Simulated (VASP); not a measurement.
# K8HPt4 (a cell with a defect) in VASP: notebook

The runs below take K8HPt4 (a cell with a defect) through single point, with PBEsol.

Program: VASP 6.6.1. These are calculated values, not measurements. Logs are shortened: lines on timing, memory, paths and dates and some standing lists are left out, and cuts for length are marked.

### Step 1. The cell of the first run

The cell holds a defect, 13 atoms: a = 7.563 Å, b = 7.563 Å, c = 7.563 Å, α = 90.00°, β = 90.00°, γ = 90.00°.

### Step 2. Single point, PBEsol

Contents of INCAR:

```
SYSTEM = K8HPt4
  PREC = Accurate
  ENCUT = 520
  EDIFF = 1E-6
  ISMEAR = -1
  SIGMA = 0.1
  LREAL = .False.
  LASPH = .True.
  NELM = 80
  ALGO = Normal
  ISIF = 2
  LWAVE = .False.
  LCHARG = .False.
  GGA = PS
  NBANDS = 68
```

Contents of KPOINTS:

```
regular mesh
0
Gamma
  2 2 2
  0 0 0
```

Contents of POSCAR:

```
K8HPt4
1.0
    7.5629260000      0.0000000000      0.0000000000
    0.0000000000      7.5629260000      0.0000000000
    0.0000000000      0.0000000000      7.5629260000
K Pt H
8 4 1
Direct
    0.7455232668      0.7566306033      0.7457210113
    0.2523394343      0.2665021530      0.2525428492
    0.2523604985      0.2665064584      0.7470588059
    0.7455133881      0.7566299962      0.2539252794
    0.2537409572      0.7566173113      0.2539392751
    0.7468032574      0.2665060532      0.7470117456
    0.7468267863      0.2665078855      0.2525875229
    0.2537351611      0.7566250457      0.7457030416
   -0.0003873061      0.0173755275     -0.0001862332
    0.4996162455      0.5133126152     -0.0001895762
    0.4995999939      0.0115220593      0.4998098098
   -0.0003941173      0.5133097364      0.4998175172
   -0.0005167657      0.2293830549     -0.0002480487
```

Potentials or basis: VASP PAW PBE potentials, release 64 (K_sv, Pt, H).

Command:

```sh
$ cat potpaw_PBE.64/K_sv/POTCAR potpaw_PBE.64/Pt/POTCAR potpaw_PBE.64/H/POTCAR > POTCAR
$ mpirun -np 1 vasp_std > vasp.out
```

OUTCAR:

```text
SYSTEM = K8HPt4
   PREC = Accurate
   ENCUT = 520
   EDIFF = 1E-6
   ISMEAR = -1
   LREAL = .False.
   LASPH = .True.
   NELM = 80
   ISIF = 2
   GGA = PS

 ion  position               nearest neighbor table
   1  0.746  0.757  0.746-  12 3.25  10 3.25  11 3.26   9 3.36   6 3.71   8 3.72   4 3.72
   2  0.252  0.267  0.253-  12 3.26  10 3.26  11 3.27   9 3.29   5 3.71   7 3.74   3 3.74
   3  0.252  0.267  0.747-  12 3.26  10 3.26  11 3.27   9 3.30   8 3.71   6 3.74   2 3.74
   4  0.746  0.757  0.254-  12 3.25  10 3.25  11 3.26   9 3.36   7 3.71   5 3.72   1 3.72
   5  0.254  0.757  0.254-  10 3.25  12 3.25  11 3.26   9 3.36   2 3.71   8 3.72   4 3.72
   6  0.747  0.267  0.747-  10 3.26  12 3.26  11 3.27   9 3.30   1 3.71   7 3.74   3 3.74
   7  0.747  0.267  0.253-  10 3.26  12 3.26  11 3.27   9 3.30   4 3.71   6 3.74   2 3.74
   8  0.254  0.757  0.746-  10 3.25  12 3.25  11 3.26   9 3.36   3 3.71   5 3.72   1 3.72
   9  1.000  0.017  1.000-  13 1.60   2 3.29   3 3.30   7 3.30   6 3.30   1 3.36   4 3.36   8 3.36
                             5 3.36
  10  0.500  0.513  1.000-   8 3.25   5 3.25   1 3.25   4 3.25   7 3.26   6 3.26   3 3.26   2 3.26

  11  0.500  0.012  0.500-   5 3.26   8 3.26   4 3.26   1 3.26   6 3.27   7 3.27   3 3.27   2 3.27

  12  1.000  0.513  0.500-   4 3.25   1 3.25   5 3.25   8 3.25   3 3.26   6 3.26   7 3.26   2 3.26

  13  0.999  0.229  1.000-   9 1.60

  LATTYP: Found a simple cubic cell.
 ALAT       =     7.5629260000

  Lattice vectors:

 A1 = (   7.5629260000,   0.0000000000,   0.0000000000)
 A2 = (   0.0000000000,   7.5629260000,   0.0000000000)
 A3 = (   0.0000000000,   0.0000000000,   7.5629260000)

Analysis of symmetry for initial positions (statically):
=====================================================================
 Subroutine PRICEL returns:
 Original cell was already a primitive cell.

 Routine SETGRP: Setting up the symmetry group for a
 simple cubic supercell.

 Subroutine GETGRP returns: Found  1 space group operations
 (whereof  1 operations were pure point group operations)
 out of a pool of 48 trial point group operations.

The static configuration has the point symmetry C_1 .

Analysis of symmetry for dynamics (positions and initial velocities):
=====================================================================
 Subroutine PRICEL returns:
 Original cell was already a primitive cell.

 Routine SETGRP: Setting up the symmetry group for a
 simple cubic supercell.

 Subroutine GETGRP returns: Found  1 space group operations
 (whereof  1 operations were pure point group operations)
 out of a pool of 48 trial point group operations.

The dynamic configuration has the point symmetry C_1 .

 Subroutine INISYM returns: Found  1 space group operations
 (whereof  1 operations are pure point group operations),
 and found     1 'primitive' translations

----------------------------------------------------------------------------------------

                                     Primitive cell

  volume of cell :     432.5831

  direct lattice vectors                    reciprocal lattice vectors
     7.562926000  0.000000000  0.000000000     0.132223957  0.000000000  0.000000000
     0.000000000  7.562926000  0.000000000     0.000000000  0.132223957  0.000000000
     0.000000000  0.000000000  7.562926000     0.000000000  0.000000000  0.132223957

  length of vectors
     7.562926000  7.562926000  7.562926000     0.132223957  0.132223957  0.132223957

  position of ions in fractional coordinates (direct lattice)
     0.745523267  0.756630603  0.745721011
     0.252339434  0.266502153  0.252542849
     0.252360499  0.266506458  0.747058806
     0.745513388  0.756629996  0.253925279
     0.253740957  0.756617311  0.253939275
     0.746803257  0.266506053  0.747011746
     0.746826786  0.266507885  0.252587523
     0.253735161  0.756625046  0.745703042
     0.999612694  0.017375528  0.999813767
     0.499616246  0.513312615  0.999810424
     0.499599994  0.011522059  0.499809810
     0.999605883  0.513309736  0.499817517
     0.999483234  0.229383055  0.999751951

  ion indices of the primitive-cell ions
   primitive index   ion index
                 1           1
                 2           2
                 3           3
                 4           4
                 5           5
                 6           6
                 7           7
                 8           8
                 9           9
                10          10
                11          11
                12          12
                13          13

----------------------------------------------------------------------------------------

 KPOINTS: regular mesh

Automatic generation of k-mesh.
 Grid dimensions read from file:
 generate k-points for:    2    2    2

 Generating k-lattice:

  Cartesian coordinates                     Fractional coordinates (reciprocal lattice)
     0.066111978  0.000000000  0.000000000     0.500000000  0.000000000  0.000000000
     0.000000000  0.066111978  0.000000000     0.000000000  0.500000000  0.000000000
     0.000000000  0.000000000  0.066111978     0.000000000  0.000000000  0.500000000

  Length of vectors
     0.066111978  0.066111978  0.066111978

  Shift w.r.t. Gamma in fractional coordinates (k-lattice)
     0.000000000  0.000000000  0.000000000

 Subroutine IBZKPT returns following result:
 ===========================================

 Found      8 irreducible k-points:

 Following reciprocal coordinates:
            Coordinates               Weight
  0.000000  0.000000  0.000000      1.000000
  0.500000  0.000000  0.000000      1.000000
  0.000000  0.500000  0.000000      1.000000
  0.000000  0.000000  0.500000      1.000000
  0.500000  0.500000  0.000000      1.000000
  0.000000  0.500000  0.500000      1.000000
  0.500000  0.000000  0.500000      1.000000
  0.500000  0.500000  0.500000      1.000000
   k-points           NKPTS =      8   k-points in BZ     NKDIM =      8   number of bands    NBANDS=     68
   number of dos      NEDOS =    301   number of ions     NIONS =     13
   total plane-waves  NPLWV = 175616
   dimension x,y,z NGX =    56 NGY =   56 NGZ =   56
   dimension x,y,z NGXF=   112 NGYF=  112 NGZF=  112
   ions per type =               8   4   1
   NGX,Y,Z   is equivalent  to a cutoff of  12.31, 12.31, 12.31 a.u.
   NGXF,Y,Z  is equivalent  to a cutoff of  24.62, 24.62, 24.62 a.u.
 SYSTEM =  K8HPt4
   PREC   = accura    normal or accurate (medium, high low for compatibility)
   ISTART =      0    job   : 0-new  1-cont  2-samecut
   ICHARG =      2    charge: 1-file 2-atom 10-const
   ISPIN  =      1    spin polarized calculation?
   LNONCOLLINEAR =      F non collinear calculations
   LSORBIT =      F    spin-orbit coupling
   LASPH  =      T    aspherical Exc in radial PAW
   ENCUT  =  520.0 eV  38.22 Ry    6.18 a.u.  14.06 14.06 14.06*2*pi/ulx,y,z
   NELM   =     80;   NELMIN=  2; NELMDL= -5     # of ELM steps
   EDIFF  = 0.1E-05   stopping-criterion for ELM
   LREAL  =      F    real-space projection
   EDIFFG = 0.1E-04   stopping-criterion for IOM
   NSW    =      0    number of steps for IOM
   IBRION =     -1    ionic relax: 0-MD 1-quasi-New 2-CG
   NFREE  =      0    steps in history (QN), initial steepest desc. (CG)
   ISIF   =      2    stress and relaxation
   ISYM   =      2    0-nonsym 1-usesym 2-fastsym
   POTIM  = 0.5000    time-step for ionic-motion
   TEBEG  =    0.0;   TEEND  =   0.0 temperature during run
   PSTRESS=    0.0 pullay stress
   NELECT =     113.0000    total number of electrons
   NUPDOWN=      -1.0000    fix difference up-down
   EMIN   =  10.00;   EMAX   =-10.00  energy-range for DOS
   EFERMI =   0.00;   METHOD = LEGACY
   ISMEAR =    -1;   SIGMA  =   0.10  broadening in eV -4-tet -1-fermi 0-gaus
   EFERMI_NEDOS =   21; number of points for ismear=-14 and -15
   IALGO  =     38    algorithm
   IMIX   =      4    mixing-type and parameters
     AMIX     =   0.40;   BMIX     =  1.00
     AMIX_MAG =   1.60;   BMIX_MAG =  1.00
  volume/ion in A,a.u.               =      33.28       224.55
  Fermi-wavevector in a.u.,A,eV,Ry     =   1.046513  1.977622 14.900946  1.095189
  Thomas-Fermi vector in A             =   2.181354
   LORBIT       =      0    0 simple, 1 ext, 2 COOP (PROOUT), +10 PAW based schemes
   GGA     = PS    functional components
   LHFCALC =     F    Hartree Fock is set to
   AEXX    =    0.0000 exact exchange contribution
   IVDW    =     0    specifies the selected vdW correction
   LEPSILON=     F    determine dielectric tensor
   LRPA    =     F    only Hartree local field effects (RPA)
 non-spin polarized calculation
  energy-cutoff  :      520.00
  volume of cell :      432.58
 maximum number of plane-waves:     11656
   NGX = 29   NGY = 29   NGZ = 29

 number of electron     112.9999989 magnetization

 Free energy of the ion-electron system (eV)
  ---------------------------------------------------
  ext. energy  EPLUGINS =         0.00000000
  ---------------------------------------------------
  free energy    TOTEN  =       -38.46500121 eV

  energy without entropy =      -38.35320652  energy(sigma->0) =      -38.40910386

 E-fermi :   1.3054     XC(G=0):  -7.8263

 val. band max:        1.2569359928   @ k =   0.5000   0.5000   0.0000
 cond. band min:       1.3700183736   @ k =   0.0000   0.5000   0.0000
 fundamental gap:      0.1130823808
 Fermi energy:         1.3053550403

 k-point     1 :       0.0000    0.0000    0.0000
  band No.  band energies     occupation
      1     -29.2700      2.00000
      2     -29.2461      2.00000
      3     -29.2461      2.00000
      4     -29.2290      2.00000
      5     -29.2238      2.00000
      6     -29.2063      2.00000
[... 60 lines left out ...]
     67       4.2935      0.00000
     68       4.2935      0.00000

 k-point     2 :       0.5000    0.0000    0.0000
  band No.  band energies     occupation
      1     -29.2602      2.00000
      2     -29.2560      2.00000
      3     -29.2370      2.00000
      4     -29.2329      2.00000
      5     -29.2191      2.00000
      6     -29.2163      2.00000
[... 60 lines left out ...]
     67       4.1060      0.00000
     68       4.1124      0.00000

 k-point     3 :       0.0000    0.5000    0.0000
  band No.  band energies     occupation
      1     -29.2662      2.00000
      2     -29.2428      2.00000
      3     -29.2428      2.00000
      4     -29.2329      2.00000
      5     -29.2205      2.00000
      6     -29.2096      2.00000
[... 60 lines left out ...]
     67       4.1415      0.00000
     68       4.1415      0.00000

 k-point     4 :       0.0000    0.0000    0.5000
  band No.  band energies     occupation
      1     -29.2602      2.00000
      2     -29.2560      2.00000
      3     -29.2370      2.00000
      4     -29.2329      2.00000
      5     -29.2191      2.00000
      6     -29.2163      2.00000
[... 60 lines left out ...]
     67       4.1060      0.00000
     68       4.1124      0.00000

 k-point     5 :       0.5000    0.5000    0.0000
  band No.  band energies     occupation
      1     -29.2567      2.00000
      2     -29.2524      2.00000
      3     -29.2338      2.00000
      4     -29.2296      2.00000
      5     -29.2226      2.00000
      6     -29.2199      2.00000
[... 60 lines left out ...]
     67       4.3955      0.00000
     68       4.4538      0.00000

 k-point     6 :       0.0000    0.5000    0.5000
  band No.  band energies     occupation
      1     -29.2567      2.00000
      2     -29.2524      2.00000
      3     -29.2338      2.00000
      4     -29.2296      2.00000
      5     -29.2226      2.00000
      6     -29.2199      2.00000
[... 60 lines left out ...]
     67       4.3955      0.00000
     68       4.4537      0.00000

 k-point     7 :       0.5000    0.0000    0.5000
  band No.  band energies     occupation
      1     -29.2507      2.00000
      2     -29.2465      2.00000
      3     -29.2465      2.00000
      4     -29.2424      2.00000
      5     -29.2094      2.00000
      6     -29.2064      2.00000
[... 60 lines left out ...]
     67       4.3984      0.00000
     68       4.5122      0.00000

 k-point     8 :       0.5000    0.5000    0.5000
  band No.  band energies     occupation
      1     -29.2473      2.00000
      2     -29.2432      2.00000
      3     -29.2432      2.00000
      4     -29.2389      2.00000
      5     -29.2127      2.00000
      6     -29.2099      2.00000
[... 60 lines left out ...]
     67       4.4601      0.00000
     68       4.5170      0.00000

------------------------ aborting loop because EDIFF is reached ----------------------------------------

  FORCE on cell =-STRESS in cart. coord.  units (eV):
  Direction    XX          YY          ZZ          XY          YZ          ZX
  --------------------------------------------------------------------------------------
  -------------------------------------------------------------------------------------
  Total       -0.0773218     -0.5475989     -0.0773526      0.0004356      0.0002139     -0.0000239
  in kB       -0.2863804     -2.0281666     -0.2864942      0.0016135      0.0007924     -0.0000884
  external PRESSURE =      -0.8670137 kB  Pullay stress =       0.0000000 kB

 VOLUME and BASIS-vectors are now :
 -----------------------------------------------------------------------------
  energy-cutoff  :      520.00
  volume of cell :      432.58
      direct lattice vectors                 reciprocal lattice vectors
     7.562926000  0.000000000  0.000000000     0.132223957  0.000000000  0.000000000
     0.000000000  7.562926000  0.000000000     0.000000000  0.132223957  0.000000000
     0.000000000  0.000000000  7.562926000     0.000000000  0.000000000  0.132223957

 POSITION                                       TOTAL-FORCE (eV/Angst)
 -----------------------------------------------------------------------------------
      5.63834      5.72234      5.63983         0.009032      0.012364      0.009051
      1.90842      2.01554      1.90996         0.010678      0.001128      0.010773
      1.90858      2.01557      5.64995         0.010522      0.001133     -0.010776
      5.63826      5.72234      1.92042         0.009090      0.012337     -0.009091
      1.91902      5.72224      1.92052        -0.009191      0.012307     -0.009162
      5.64802      2.01557      5.64959        -0.010502      0.001146     -0.010474
      5.64820      2.01558      1.91030        -0.010644      0.001126      0.010480
      1.91898      5.72230      5.63970        -0.009175      0.012319      0.009114
      7.56000      0.13141      7.56152        -0.000261     -0.065108     -0.000106
      3.77856      3.88215      7.56149        -0.000078     -0.014257      0.000044
      3.77844      0.08714      3.78002         0.000034     -0.001600     -0.000009
      7.55995      3.88212      3.78008         0.000046     -0.014236     -0.000061
      7.55902      1.73481      7.56105         0.000449      0.041339      0.000217
 -----------------------------------------------------------------------------------
    total drift:                               -0.000237      0.000125     -0.000110

  FREE ENERGIE OF THE ION-ELECTRON SYSTEM (eV)
  ---------------------------------------------------
  free  energy   TOTEN  =       -38.4650012094 eV

  energy  without entropy=      -38.3532065203  energy(sigma->0) =      -38.40910386
```

It took 6.3 min on 1 thread of Oxide Virtual Turin-like, shared host; peak memory 0.51 GiB.

What came out:

| Property | Result |
| --- | --- |
| Free energy | -38.4650 eV |
| Pressure | -0.1 GPa |
| Largest force | 0.065 eV/Å |
| Band gap on the k mesh | zero (an odd number of electrons rules out a gap without spin polarisation) |

Forces in eV/Å, atoms in the order of the input:
```
K    0.009  0.012  0.009
K    0.011  0.001  0.011
K    0.011  0.001 -0.011
K    0.009  0.012 -0.009
K   -0.009  0.012 -0.009
K   -0.011  0.001 -0.010
K   -0.011  0.001  0.010
K   -0.009  0.012  0.009
Pt   0.000 -0.065  0.000
Pt   0.000 -0.014  0.000
Pt   0.000 -0.002  0.000
Pt   0.000 -0.014  0.000
H    0.000  0.041  0.000
```

Levels at points of the mesh, in eV from the Fermi level:
```tsv
k point	band 53	band 54	band 55	band 56	band 57	band 58	band 59	band 60
(0.00, 0.00, 0.00)	-1.05	-1.03	-1.03	-0.98	-0.16	0.51	0.51	1.46
(0.50, 0.00, 0.00)	-1.07	-1.05	-1.05	-1.05	0.16	1.17	1.24	1.49
(0.00, 0.50, 0.00)	-1.05	-1.04	-1.04	-1.04	0.06	1.26	1.47	1.47
(0.00, 0.00, 0.50)	-1.07	-1.05	-1.05	-1.05	0.16	1.17	1.24	1.49
(0.50, 0.50, 0.00)	-1.11	-1.10	-1.07	-1.06	-0.05	0.97	0.98	1.03
(0.00, 0.50, 0.50)	-1.11	-1.10	-1.07	-1.06	-0.05	0.97	0.98	1.03
(0.50, 0.00, 0.50)	-1.10	-1.10	-1.07	-1.04	0.22	0.97	0.97	0.99
(0.50, 0.50, 0.50)	-1.07	-1.06	-1.06	-1.04	-0.43	0.28	0.28	0.29
```

Caveat: the k points lie up to 0.42 Å⁻¹ apart, too coarse for converged energies and pressures of a metal; the PAW data sets were made with another functional, which shifts forces and pressure a little; spin-orbit coupling is left out, which moves the levels of the heavy elements.

(Part 1 of 2 ends here.)

The gap in the log of VASP goes by the Fermi energy; the results here count the filled bands.